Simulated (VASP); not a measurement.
# Al17N16 (a cell with a defect) in VASP: notebook, part 2 of 2

VASP 6.6.1. Earlier steps stand in the parts before.

## Step 4: Single point, PBE

INCAR reads:

```
  ALGO = Normal
  EDIFF = 1E-6
  ENCUT = 520
  GGA = PE
  GGA_COMPAT = False
  ISIF = 2
  ISMEAR = -1
  LASPH = True
  LCHARG = False
  LREAL = Auto
  LWAVE = False
  NBANDS = 88
  NELECT = 130.0
  NELM = 120
  PREC = Accurate
  SIGMA = 0.01
```

KPOINTS reads:

```
k-points
0
Gamma
  1 1 1
```

POSCAR reads:

```
Al17N16
1.0
    6.2595139100      0.0000000600      0.0000000000
   -3.1297570100      5.4208980300      0.0000000000
    0.0000000000      0.0000000000     10.0348065900
Al N
17 16
Direct
    0.3621494756      0.1914236376      0.2840773917
    0.1642317091      0.3375421628      0.5051420347
    0.3430152626      0.1827556297      0.7316137552
    0.1745276470      0.3448680827      0.9807148502
    0.3307942713      0.6691506982      0.2522147631
    0.1660007526      0.8338975062      0.4860253747
    0.3330664734      0.6668502564      0.7413065655
    0.1560476201      0.8437066067      0.9270547248
    0.8294572598      0.1704479990      0.2502189413
    0.6751566883      0.3247412735      0.5112467035
    0.8337148844      0.1661764987      0.7520808590
    0.6624061651      0.3374485583      0.9903299194
    0.8085423170      0.6378139242      0.2840406502
    0.6623593644      0.8356672616      0.5051168299
    0.8171015983      0.6568627939      0.7315729009
    0.6550827171      0.8253775715      0.9807459204
    0.0398959185     -0.0398570175      0.1269009103
    0.3448654313      0.1822318678      0.4697697158
    0.1687790913      0.3125073521      0.1860056681
    0.3476716675      0.1937798639      0.9192439366
    0.1599069269      0.3379616386      0.6918038252
    0.3381516080      0.6617299345      0.4430116754
    0.1532574862      0.8467249853      0.2753537348
    0.3268704866      0.6730695947      0.9342201303
    0.1630080174      0.8368629001      0.7051478879
    0.8361826168      0.1637260442      0.4373028034
    0.6654713261      0.3344703198      0.1976444925
    0.8335418851      0.1663727066      0.9478191157
    0.6751788390      0.3246856171      0.6919831314
    0.8176764395      0.6550287843      0.4697435878
    0.6873868395      0.8311468100      0.1860116841
    0.8059905200      0.6521252213      0.9191828836
    0.6619353949      0.8400068696      0.6917706022
```

Potentials or basis: VASP PAW PBE potentials, release 64 (Al, N).

On the command line:

```console
> cat potpaw_PBE.64/Al/POTCAR potpaw_PBE.64/N/POTCAR > POTCAR
> mpirun -np 1 vasp_gam > vasp.out
```

OUTCAR:

```text
EDIFF = 1E-6
   ENCUT = 520
   GGA = PE
   ISIF = 2
   ISMEAR = -1
   LASPH = True
   LREAL = Auto
   NELECT = 130.0
   NELM = 120
   PREC = Accurate

 ion  position               nearest neighbor table
   1  0.362  0.191  0.284-  27 1.86  18 1.87  23 1.88  19 1.98  17 2.39  13 2.79   6 2.81  10 2.85
                             2 2.90   9 3.01   5 3.11   5 3.19   9 3.29
   2  0.164  0.338  0.505-  18 1.86  22 1.87  21 1.87  26 1.91   1 2.90   3 2.91   7 2.97  10 3.02
                            11 3.06   6 3.11   5 3.11  14 3.12   9 3.14  14 3.14   6 3.16  10 3.24
   3  0.343  0.183  0.732-  29 1.85  21 1.88  20 1.88  25 1.89   8 2.69  10 2.86   2 2.91  15 2.97
                             7 3.06   4 3.08   6 3.11  12 3.12  11 3.13  11 3.14   7 3.20  15 3.29
   4  0.175  0.345  0.981-  24 1.84  20 1.86  28 1.88  19 2.07  17 2.58  11 2.95   7 2.97  16 3.01
                             3 3.08  12 3.08   8 3.13  12 3.18   8 3.23   5 3.24  16 3.25   9 3.29
   5  0.331  0.669  0.252-  22 1.92  23 1.94  31 2.05  19 2.05   6 2.95   1 3.11  13 3.11  14 3.11
                             2 3.11   9 3.13   9 3.13  13 3.19   1 3.19  16 3.24   4 3.24
   6  0.166  0.834  0.486-  30 1.90  18 1.90  22 1.92  23 2.12  25 2.20   1 2.81  13 2.81   5 2.95
                            15 3.11   3 3.11   2 3.11  14 3.11   7 3.14  10 3.14  10 3.14  14 3.16
   7  0.333  0.667  0.741-  33 1.85  21 1.85  25 1.88  24 1.94   8 2.67   2 2.97  14 2.97   4 2.97
                            16 2.97  15 3.06   3 3.06  11 3.13  11 3.13   6 3.14   3 3.20  15 3.20
   8  0.156  0.844  0.927-  24 1.85  32 1.90  20 1.90  25 2.23  17 2.37   7 2.67  15 2.69   3 2.69
                            16 3.13   4 3.13  12 3.19  12 3.19   4 3.23  16 3.23
   9  0.829  0.170  0.250-  27 1.85  26 1.88  31 1.96  19 1.96  17 2.59   1 3.01  13 3.01  10 3.11
                             5 3.13   5 3.13  14 3.14   2 3.14  12 3.17  16 3.29  13 3.29   1 3.29
  10  0.675  0.325  0.511-  29 1.81  18 1.84  30 1.84  26 1.90   1 2.85  13 2.85  15 2.86   3 2.86
                            11 2.97   2 3.02  14 3.02   9 3.11   6 3.14   6 3.14  14 3.24   2 3.24
  11  0.834  0.166  0.752-  29 1.82  33 1.87  21 1.87  28 1.96   4 2.95  16 2.95  10 2.97  12 3.03
                             2 3.06  14 3.06   3 3.13  15 3.13   7 3.13   7 3.13   3 3.14  15 3.14
  12  0.662  0.337  0.990-  32 1.85  20 1.85  28 1.90  27 2.08  11 3.03  16 3.08   4 3.08   3 3.12
                            15 3.12   9 3.17  16 3.18   4 3.18   8 3.19   8 3.19
  13  0.809  0.638  0.284-  27 1.86  30 1.87  23 1.88  31 1.98  17 2.39   1 2.79   6 2.81  10 2.85
                            14 2.90   9 3.01   5 3.11   5 3.19   9 3.29
[... 240 lines left out ...]
  ---------------------------------------------------
  ext. energy  EPLUGINS =         0.00000000
  ---------------------------------------------------
  free energy    TOTEN  =      -234.44380593 eV

  energy without entropy =     -234.44380593  energy(sigma->0) =     -234.44380593

 E-fermi :   9.1838     XC(G=0): -10.9237

 val. band max:        8.9408863151   @ k =   0.0000   0.0000   0.0000
 cond. band min:      10.2414590345   @ k =   0.0000   0.0000   0.0000
 fundamental gap:      1.3005727194
 Fermi energy:         9.1838131153

 k-point     1 :       0.0000    0.0000    0.0000
  band No.  band energies     occupation
      1      -8.9476      2.00000
      2      -8.0421      2.00000
      3      -7.8290      2.00000
      4      -7.0258      2.00000
      5      -6.9857      2.00000
      6      -6.8572      2.00000
[... 69 lines left out ...]
     76      12.4529      0.00000
     77      12.6056      0.00000
 [bands above 77 left out]

------------------------ aborting loop because EDIFF is reached ----------------------------------------

  FORCE on cell =-STRESS in cart. coord.  units (eV):
  Direction    XX          YY          ZZ          XY          YZ          ZX
  --------------------------------------------------------------------------------------
  -------------------------------------------------------------------------------------
  Total       15.4128500     21.3557933      2.7566808      5.1371661     -0.7099970      1.2479436
  in kB       72.5224851    100.4859714     12.9710822     24.1720415     -3.3407673      5.8719815
  external PRESSURE =      61.9931796 kB  Pullay stress =       0.0000000 kB

 VOLUME and BASIS-vectors are now :
 -----------------------------------------------------------------------------
  energy-cutoff  :      520.00
  volume of cell :      340.50
      direct lattice vectors                 reciprocal lattice vectors
     6.259513910  0.000000060  0.000000000     0.159756813  0.092235641  0.000000000
    -3.129757010  5.420898030  0.000000000    -0.000000002  0.184471279  0.000000000
     0.000000000  0.000000000 10.034806590     0.000000000  0.000000000  0.099653141

 POSITION                                       TOTAL-FORCE (eV/Angst)
 -----------------------------------------------------------------------------------
      1.66777      1.03769      2.85066        -0.008304     -0.010790     -0.011581
     -0.02841      1.82978      5.06900         0.003667      0.004665     -0.005255
      1.57513      0.99070      7.34160        -0.007563     -0.007056     -0.001261
      0.01310      1.86949      9.84128        -0.000360      0.003802      0.007370
     -0.02367      3.62740      2.53093         0.001737     -0.001596     -0.004925
     -1.57081      4.52047      4.87717        -0.001437      0.000548     -0.004161
[... 25 lines left out ...]
      3.00412      3.53510      9.22382        -0.000357     -0.002998      0.003114
      1.51438      4.55359      6.94178         0.003840      0.000366      0.002103
 -----------------------------------------------------------------------------------
    total drift:                               -0.030511      0.018937      0.012241

  FREE ENERGIE OF THE ION-ELECTRON SYSTEM (eV)
  ---------------------------------------------------
  free  energy   TOTEN  =      -234.4438059286 eV

  energy  without entropy=     -234.4438059286  energy(sigma->0) =     -234.44380593
```

stdout:

```text
POSCAR found type information on POSCAR AlN
 POSCAR found :  2 types and      33 ions
 scaLAPACK will be used
 LDA part: xc-table for (Slater+PW92), standard interpolation
 POSCAR, INCAR and KPOINTS ok, starting setup
 FFT: planning ... GRIDC
 FFT: planning ... GRID_SOFT
 FFT: planning ... GRID
 WAVECAR not read
 entering main loop
 the old and the new charge density differ
 old charge density:   131.00000 new  130.00000
    0.356E+01
```

Wall time 69 s (1 thread of Intel Xeon (Emerald Rapids), shared host); peak memory 0.4 GiB.

What came out:

```
Free energy   : -234.4438 eV
Largest force : 0.018 eV/Å
```

Forces in eV/Å, atoms in the order of the input:
```
Al  -0.008 -0.011 -0.012
Al   0.004  0.005 -0.005
Al  -0.008 -0.007 -0.001
Al   0.000  0.004  0.007
Al   0.002 -0.002 -0.005
Al  -0.001  0.001 -0.004
Al  -0.001  0.002  0.005
Al   0.002 -0.001  0.002
Al   0.005 -0.002 -0.004
Al  -0.005  0.003 -0.006
Al   0.002 -0.001  0.002
Al  -0.002  0.001  0.000
Al   0.005  0.012 -0.011
Al  -0.003 -0.006 -0.005
Al   0.003  0.011  0.000
Al  -0.005 -0.001  0.006
Al   0.001 -0.001  0.006
N    0.001  0.002  0.000
N   -0.003  0.009  0.000
N    0.002  0.002  0.002
N    0.002 -0.003  0.002
N    0.005 -0.003  0.013
N    0.007 -0.004  0.005
N    0.003 -0.002  0.002
N   -0.001  0.000 -0.006
N    0.000  0.000  0.006
N    0.003 -0.002 -0.005
N   -0.003  0.002 -0.001
N    0.001 -0.001  0.002
N   -0.001 -0.001  0.000
N   -0.009 -0.002  0.000
N    0.000 -0.003  0.003
N    0.004  0.000  0.002
```

Levels at points of the mesh, in eV from the Fermi level:
```csv
k point,band 62,band 63,band 64,band 65,band 66,band 67,band 68,band 69
"(0.00, 0.00, 0.00)",-2.76,-2.69,-2.51,-0.24,1.06,1.44,1.65,2.10
```

Caveat: the k points lie up to 1.16 Å⁻¹ apart, too coarse for converged energies, forces and pressures; the cell carries a net charge on a neutralising background, which shifts energy and pressure; the cell is charged against a uniform background, so pressure and absolute levels hang on convention.
